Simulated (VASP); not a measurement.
# Ge2Sb2Te5 (C2/m) in VASP: single point with PBEsol

Aim: the single point of Ge2Sb2Te5 with PBEsol.

Program: VASP 6.6.1. These are calculated values, not measurements. Logs are shortened: lines on timing, memory, paths and dates and some standing lists are left out, and cuts for length are marked.

### Step 1. The cell of the first run

The typed cell holds 9 atoms: a = 4.208 Å, b = 4.208 Å, c = 17.387 Å, α = 96.92°, β = 83.08°, γ = 120.00°.

### Step 2. Single point, PBEsol, non-collinear spin, zero start, spin-orbit coupling

Contents of INCAR:

```
PREC = Accurate
ENCUT = 520
EDIFF = 1E-6
ISMEAR = 0
SIGMA = 0.02
LREAL = False
LASPH = True
NELM = 150
ALGO = Normal
ISIF = 2
LWAVE = False
LCHARG = False
MAGMOM = 0 0 0 0 0 0 0 0 0 0 0 0 0 0 0 0 0 0 0 0 0 0 0 0 0 0 0
LORBIT = 11
LSORBIT = True
GGA_COMPAT = False
LORBMOM = True
GGA = PS
NBANDS = 87
KPAR = 4
```

Contents of KPOINTS:

```
Automatic mesh
0
Gamma
  8 8 2
```

Contents of POSCAR:

```
Ge2Sb2Te5
1.0
    4.2084870000     -0.0000922460     -0.0010340000
   -2.1043230000      3.6446100000      0.0010340000
    2.1000490000     -1.2124640000     17.2174540000
Te Ge Sb
5 2 2
Direct
    0.0000000000      0.0000000000      0.0000000000
    0.6017260000      0.3982740000      0.1955280000
    0.1965080000      0.8034920000      0.4118900000
    0.8034920000      0.1965080000      0.5881100000
    0.3982740000      0.6017260000      0.8044720000
    0.3004660000      0.6995340000      0.0988720000
    0.6995340000      0.3004660000      0.9011280000
    0.8963750000      0.1036250000      0.3119020000
    0.1036250000      0.8963750000      0.6880980000
```

Potentials or basis: VASP PAW PBE potentials, release 64 (Te, Ge_d, Sb).

Run with:

```
> cat potpaw_PBE.64/Te/POTCAR potpaw_PBE.64/Ge_d/POTCAR potpaw_PBE.64/Sb/POTCAR > POTCAR
> mpirun -np 4 vasp_ncl > vasp.out
```

OUTCAR:

```text
PREC = Accurate
   ENCUT = 520
   EDIFF = 1E-6
   ISMEAR = 0
   LREAL = False
   LASPH = True
   NELM = 150
   ISIF = 2
   LORBIT = 11
   LSORBIT = True
   GGA = PS

 ion  position               nearest neighbor table
   1  0.000  0.000  0.000-   6 2.97   7 2.97   6 2.97   7 2.97   7 2.97   6 2.97
   2  0.602  0.398  0.196-   6 2.94   6 2.94   6 2.95   8 3.15   8 3.15   8 3.15
   3  0.197  0.803  0.412-   8 2.98   8 2.98   8 2.98
   4  0.803  0.197  0.588-   9 2.98   9 2.98   9 2.98
   5  0.398  0.602  0.804-   7 2.94   7 2.94   7 2.95   9 3.15   9 3.15   9 3.15
   6  0.300  0.700  0.099-   2 2.94   2 2.94   2 2.95   1 2.97   1 2.97   1 2.97
   7  0.700  0.300  0.901-   5 2.94   5 2.94   5 2.95   1 2.97   1 2.97   1 2.97
   8  0.896  0.104  0.312-   3 2.98   3 2.98   3 2.98   2 3.15   2 3.15   2 3.15
   9  0.104  0.896  0.688-   4 2.98   4 2.98   4 2.98   5 3.15   5 3.15   5 3.15

  LATTYP: Found a base centered monoclinic cell.
 ALAT       =     7.2894052456
 B/A-ratio  =     0.5773210321
 C/A-ratio  =     2.3852947955
 COS(beta)  =    -0.1391838822

  Lattice vectors:

 A1 = (  -2.1043230000,   3.6446100000,   0.0010340000)
 A2 = (  -4.2084870000,   0.0000922460,   0.0010340000)
 A3 = (   2.1000490000,  -1.2124640000,  17.2174540000)

Analysis of symmetry for initial positions (statically):
=====================================================================
 Subroutine PRICEL returns:
 Original cell was already a primitive cell.

 Routine SETGRP: Setting up the symmetry group for a
 base centered monoclinic supercell.

 Subroutine GETGRP returns: Found  4 space group operations
 (whereof  4 operations were pure point group operations)
 out of a pool of  4 trial point group operations.

The static configuration has the point symmetry C_2h.

Analysis of symmetry for dynamics (positions and initial velocities):
=====================================================================
 Subroutine PRICEL returns:
 Original cell was already a primitive cell.

 Routine SETGRP: Setting up the symmetry group for a
 base centered monoclinic supercell.

 Subroutine GETGRP returns: Found  4 space group operations
 (whereof  4 operations were pure point group operations)
 out of a pool of  4 trial point group operations.

The dynamic configuration has the point symmetry C_2h.

Analysis of structural, dynamic, and magnetic symmetry:
=====================================================================
 Subroutine PRICEL returns:
 Original cell was already a primitive cell.

 Routine SETGRP: Setting up the symmetry group for a
 base centered monoclinic supercell.

[... 2236 lines left out ...]
  8         0.000   0.000   0.000
  9         0.000   0.000   0.000
 ----------------------------------------
            0.000   0.000   0.000

 orbital moment (z)

 # of ion     p       d       tot
 ----------------------------------------
  1         0.000   0.000   0.000
  2         0.000   0.000   0.000
  3         0.000   0.000   0.000
  4         0.000   0.000   0.000
  5         0.000   0.000   0.000
  6         0.000  -0.000  -0.000
  7         0.000  -0.000  -0.000
  8         0.000  -0.000  -0.000
  9         0.000  -0.000   0.000
 ----------------------------------------
            0.000  -0.000  -0.000

 Spin-Orbit-Coupling matrix elements

 Ion:    1  E_soc:     -0.2010145
 l=   1
     0.0000000    -0.0334918    -0.0333161
    -0.0334918     0.0000000    -0.0335097
    -0.0333161    -0.0335097     0.0000000
 l=   2
     0.0000000    -0.0000124     0.0000000    -0.0000123    -0.0000457
    -0.0000124     0.0000000    -0.0000399    -0.0000148    -0.0000124
     0.0000000    -0.0000399     0.0000000    -0.0000399     0.0000000
    -0.0000123    -0.0000148    -0.0000399     0.0000000    -0.0000124
    -0.0000457    -0.0000124     0.0000000    -0.0000124     0.0000000
 l=   3
     0.0000000     0.0000000     0.0000000     0.0000000     0.0000000     0.0000000     0.0000000
     0.0000000     0.0000000     0.0000000     0.0000000     0.0000000     0.0000000     0.0000000
     0.0000000     0.0000000     0.0000000     0.0000000     0.0000000     0.0000000     0.0000000
     0.0000000     0.0000000     0.0000000     0.0000000     0.0000000     0.0000000     0.0000000
[... 149 lines left out ...]
 l=   2
     0.0000000    -0.0000784     0.0000000    -0.0000784    -0.0002141
    -0.0000784     0.0000000    -0.0001645    -0.0001040    -0.0000784
     0.0000000    -0.0001645     0.0000000    -0.0001645     0.0000000
    -0.0000784    -0.0001040    -0.0001645     0.0000000    -0.0000783
    -0.0002141    -0.0000784     0.0000000    -0.0000783     0.0000000
 l=   3
     0.0000000     0.0000000     0.0000000     0.0000000     0.0000000     0.0000000     0.0000000
     0.0000000     0.0000000     0.0000000     0.0000000     0.0000000     0.0000000     0.0000000
     0.0000000     0.0000000     0.0000000     0.0000000     0.0000000     0.0000000     0.0000000
     0.0000000     0.0000000     0.0000000     0.0000000     0.0000000     0.0000000     0.0000000
     0.0000000     0.0000000     0.0000000     0.0000000     0.0000000     0.0000000     0.0000000
     0.0000000     0.0000000     0.0000000     0.0000000     0.0000000     0.0000000     0.0000000
     0.0000000     0.0000000     0.0000000     0.0000000     0.0000000     0.0000000     0.0000000

 total charge

# of ion       s       p       d       tot
------------------------------------------
    1        1.384   1.938   0.039   3.361
    2        1.389   1.938   0.038   3.365
    3        1.407   1.899   0.028   3.335
    4        1.407   1.899   0.028   3.335
    5        1.389   1.938   0.038   3.365
    6        1.323   0.787  10.018  12.128
    7        1.323   0.787  10.018  12.128
    8        1.290   0.984   0.052   2.327
    9        1.290   0.984   0.052   2.327
--------------------------------------------------
tot         12.203  13.154  20.313  45.670

 magnetization (x)

# of ion       s       p       d       tot
------------------------------------------
    1       -0.000   0.000   0.000  -0.000
    2        0.000   0.000   0.000   0.000
    3       -0.000  -0.000  -0.000  -0.000
    4       -0.000  -0.000  -0.000  -0.000
    5        0.000   0.000   0.000   0.000
    6        0.000  -0.000   0.000   0.000
    7        0.000  -0.000   0.000   0.000
    8       -0.000  -0.000  -0.000  -0.000
    9       -0.000  -0.000  -0.000  -0.000
--------------------------------------------------
tot         -0.000   0.000   0.000   0.000

 magnetization (y)

# of ion       s       p       d       tot
------------------------------------------
    1       -0.000   0.000   0.000  -0.000
    2        0.000   0.000   0.000   0.000
    3       -0.000  -0.000  -0.000  -0.000
    4       -0.000  -0.000  -0.000  -0.000
    5        0.000   0.000   0.000   0.000
    6        0.000  -0.000   0.000   0.000
    7        0.000  -0.000   0.000   0.000
    8       -0.000  -0.000  -0.000  -0.000
    9       -0.000  -0.000  -0.000  -0.000
--------------------------------------------------
tot         -0.000   0.000   0.000   0.000

 magnetization (z)

# of ion       s       p       d       tot
------------------------------------------
    1        0.000   0.000   0.000   0.000
    2        0.000   0.000   0.000   0.000
    3        0.000   0.000   0.000   0.000
    4        0.000   0.000   0.000   0.000
    5        0.000   0.000   0.000   0.000
    6        0.000   0.000   0.000   0.000
    7        0.000   0.000   0.000   0.000
    8        0.000   0.000   0.000   0.000
    9        0.000   0.000   0.000   0.000
--------------------------------------------------
tot          0.000   0.000   0.000   0.000
```

OSZICAR:

```text
N       E                     dE             d eps       ncg     rms          rms(c)
DAV:   1     0.698790923553E+03    0.69879E+03   -0.25956E+04  9434   0.212E+03
DAV:   2     0.102288154212E+03   -0.59650E+03   -0.56893E+03  7444   0.647E+02
DAV:   3    -0.257612078266E+02   -0.12805E+03   -0.12157E+03  8373   0.183E+02
DAV:   4    -0.378865460878E+02   -0.12125E+02   -0.11731E+02  8832   0.628E+01
DAV:   5    -0.384308806032E+02   -0.54433E+00   -0.53951E+00  9561   0.130E+01    0.127E+01
DAV:   6    -0.382583559189E+02    0.17252E+00   -0.42322E-01  9899   0.478E+00    0.788E+00
DAV:   7    -0.383215215330E+02   -0.63166E-01   -0.34692E-01  9200   0.477E+00    0.518E+00
DAV:   8    -0.382371810227E+02    0.84341E-01   -0.22109E-01  9122   0.360E+00    0.114E+00
DAV:   9    -0.382255173447E+02    0.11664E-01   -0.78365E-02  8735   0.156E+00    0.569E-01
DAV:  10    -0.382247154803E+02    0.80186E-03   -0.23164E-02  9059   0.677E-01    0.322E-01
DAV:  11    -0.382241312189E+02    0.58426E-03   -0.29986E-03  8817   0.283E-01    0.202E-01
DAV:  12    -0.382242288463E+02   -0.97627E-04   -0.11917E-03  9147   0.130E-01    0.147E-01
DAV:  13    -0.382242259905E+02    0.28558E-05   -0.23778E-04  7723   0.598E-02    0.759E-02
DAV:  14    -0.382242080431E+02    0.17947E-04   -0.37940E-05  9472   0.441E-02    0.454E-02
DAV:  15    -0.382242083191E+02   -0.27599E-06   -0.20425E-05  7419   0.162E-02    0.110E-02
DAV:  16    -0.382242078930E+02    0.42604E-06   -0.10879E-06  5936   0.568E-03
   1 F= -.38224208E+02 E0= -.38224149E+02  d E =-.118283E-03  mag=     0.0000     0.0000     0.0000
```

stdout:

```text
POSCAR found type information on POSCAR TeGeSb
 POSCAR found :  3 types and       9 ions
 scaLAPACK will be used
 -----------------------------------------------------------------------------
|                                                                             |
|                                                                             |
|     You enforced a specific xc type in the INCAR file but a different       |
|     I HOPE YOU KNOW WHAT YOU ARE DOING!                                     |
|                                                                             |
 -----------------------------------------------------------------------------

 LDA part: xc-table for (Slater+PW92), standard interpolation
 POSCAR, INCAR and KPOINTS ok, starting setup
 FFT: planning ... GRIDC
 FFT: planning ... GRID_SOFT
 FFT: planning ... GRID
 WAVECAR not read
 entering main loop
```

Wall time 10 min (4 MPI ranks of Intel Xeon 6975P-C (Granite Rapids), shared host); peak memory 1.9 GiB.

What came out:

| Quantity | Value |
| --- | --- |
| Free energy | -38.2242 eV |
| Pressure | 0.2 GPa |
| Largest force | 0.043 eV/Å |
| Net moment | 0.00 μB per cell |
| Valence electrons inside the program's atomic spheres | Te 3.36, 3.37, 3.33 (each value once); Ge 12.13; Sb 2.33 |

Forces in eV/Å, atoms in the order of the input:
```
Te   0.000  0.000  0.000
Te   0.001  0.000 -0.026
Te  -0.001  0.001  0.043
Te   0.001 -0.001 -0.043
Te  -0.001  0.000  0.026
Ge  -0.001  0.000  0.009
Ge   0.001  0.000 -0.009
Sb  -0.001  0.000 -0.017
Sb   0.001  0.000  0.017
```

Moments on the atoms (μB; x, y, z):
```
Te  0.00 0.00 0.00
Te  0.00 0.00 0.00
Te  0.00 0.00 0.00
Te  0.00 0.00 0.00
Te  0.00 0.00 0.00
Ge  0.00 0.00 0.00
Ge  0.00 0.00 0.00
Sb  0.00 0.00 0.00
Sb  0.00 0.00 0.00
```

Caveat: the PAW data sets were made with another functional, which shifts forces and pressure a little; this functional lacks dispersion, which binds layers or chains, so the pressure and a relaxed spacing across them are unreliable.
